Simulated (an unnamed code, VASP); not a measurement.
# One calculation of Mg3I, two programs

Contents of POSCAR:

```
Mg3I
1.0
    4.4092930000      0.0000000000      0.0000000000
    0.0000000000      4.4092930000      0.0000000000
    0.0000000000      0.0000000000      4.4092930000
Mg I
3 1
Direct
    0.0000000000      0.5000000000      0.5000000000
    0.5000000000      0.0000000000      0.5000000000
    0.5000000000      0.5000000000      0.0000000000
    0.0000000000      0.0000000000      0.0000000000
```

File INCAR.step1:

```
SYSTEM = Mg3I
ALGO = Normal
EDIFF = 1E-5
ENCUT = 660
GGA = PE
GGA_COMPAT = .FALSE.
ISMEAR = -1
LASPH = .TRUE.
LCHARG = .FALSE.
LREAL = .FALSE.
LWAVE = .TRUE.
NBANDS = 14
NELM = 120
PREC = Accurate
SIGMA = 0.1
```

INCAR.step2

```
SYSTEM = Mg3I
ALGO = Normal
EDIFF = 1E-6
ENCUT = 660
GGA_COMPAT = .FALSE.
ISIF = 2
ISMEAR = -1
ISTART = 1
LASPH = .TRUE.
LCHARG = .FALSE.
LMIXTAU = .TRUE.
LREAL = .FALSE.
LWAVE = .FALSE.
METAGGA = R2SCAN
NBANDS = 14
NELM = 120
PREC = Accurate
SIGMA = 0.1
```

Contents of KPOINTS:

```
k-points
0
G
  4 4 4
  0 0 0
```

Input for the unnamed code:

```yaml
crystal:
  lattice:
    - [4.409293, 0.0, 0.0]
    - [0.0, 4.409293, 0.0]
    - [0.0, 0.0, 4.409293]
  atoms:
    - { symbol: Mg, position: [0.0, 0.5, 0.5] }
    - { symbol: Mg, position: [0.5, 0.0, 0.5] }
    - { symbol: Mg, position: [0.5, 0.5, 0.0] }
    - { symbol: I, position: [0.0, 0.0, 0.0] }
  symmetry: { tolerance: 0.0003 }
kpoints:
  mp_grid: { grid: [4, 4, 4], shift: [0, 0, 0] }
magnetization:
  spin_polarized: false
scf:
  occupations: { method: fermi_dirac }
  lower_state_search: standard
hamiltonian:
  pseudopotentials: { kind: paw }
  xc: r2scan
basis:
  ecutwfc: 500
output:
  forces: true
  stress: true
  eigenvalues: true
```

Alike in both runs: task single point; functional r2SCAN; k mesh 4 × 4 × 4; no spin polarisation.

|  | VASP | unnamed code |
| --- | --- | --- |
| version | VASP 6.6.1 | unnamed code |
| potentials or method | VASP PAW PBE potentials, release 64 (Mg, I) | PAW plane waves |
| plane-wave cutoff (eV) | 660 | 500 |
| occupations | fermi-dirac, width 0.1 eV | fermi-dirac |
| valence electrons in the cell | 13 | 47 |

|  | VASP | unnamed code | unnamed code less VASP |
| --- | --- | --- | --- |
| gap on the k mesh at the Fermi level (eV) | none | none | - |
| pressure (GPa) | 9.3 | 9.5 | +0.25 |

VASP's potentials were made for PBE, not for r2SCAN. A gap of «none» marks a metal or a gap that the smearing closes. VASP's potentials hold 13 valence electrons a cell and the unnamed code's 47, so a difference there can come from the potentials and not from the codes.

Spin-orbit coupling is off throughout.

Run times:

- unnamed code: 7.5 s of wall time on 1 thread of an Intel Xeon Platinum 8259CL (Skylake/Cascade Lake), started by `dft run input.yaml --threads 1 --pin off --max-ram 2560MiB --backend cpu --events-out ev --progress --plain --runs-dir out`.

Each time is that of a single run on a shared host, so it is rough. A time includes anything else that the run computed. The unnamed code was a development build. These times show the scale of the cost.
